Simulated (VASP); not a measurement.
Wanted: the native input for a VASP 6.6.1 run.

- Task: single point
- Functional: PBE
- Potentials or basis: VASP PAW PBE potentials, release 64 (Sc_sv, Al, N)
- Cutoff: 600 eV
- k mesh: 4 × 4 × 4
- Occupations: gaussian, width 0.2 eV
- Spin: no spin polarisation
- Dipole correction: no
- Further INCAR settings: ALGO = Normal; EDIFF = 1e-06; NBANDS = 26

The structure of ScAl3N3 lies in POSCAR:

```
ScAl3N3
1.0
    4.7471760108      0.0000000000      0.0000000000
    0.0000000000      4.7471760108      0.0000000000
    0.0000000000      0.0000000000      4.7471760108
Sc Al N
1 3 3
Direct
    0.0000000000      0.0000000000      0.0000000000
    0.5000000000      0.0000000000      0.0000000000
    0.0000000000      0.5000000000      0.0000000000
    0.0000000000      0.0000000000      0.5000000000
    0.0000000000      0.5000000000      0.5000000000
    0.5000000000      0.0000000000      0.5000000000
    0.5000000000      0.5000000000      0.0000000000
```

These files were run (other wordings do the same):

INCAR

```
PREC = Accurate
ENCUT = 600
EDIFF = 1E-6
ISMEAR = 0
SIGMA = 0.2
LREAL = F
LASPH = T
NELM = 120
ALGO = Normal
ISIF = 2
LWAVE = F
LCHARG = T
GGA = PE
LELF = T
LVHAR = T
NBANDS = 26
GGA_COMPAT = F
```

KPOINTS

```
regular mesh
0
Gamma
  4 4 4
```

Potentials or basis: VASP PAW PBE potentials, release 64 (Sc_sv, Al, N).

Command:

```console
$ cat potpaw_PBE.64/Sc_sv/POTCAR potpaw_PBE.64/Al/POTCAR potpaw_PBE.64/N/POTCAR > POTCAR
$ mpirun -np 1 vasp_std > vasp.out
```

It gave:

```
Pressure : 0.5 GPa
```

Run time: 43 s on 1 thread of Intel(R) Xeon(R) Platinum 8259CL CPU @ 2.50GHz (Skylake/Cascade Lake) (shared host), peak memory 0.24 GiB.
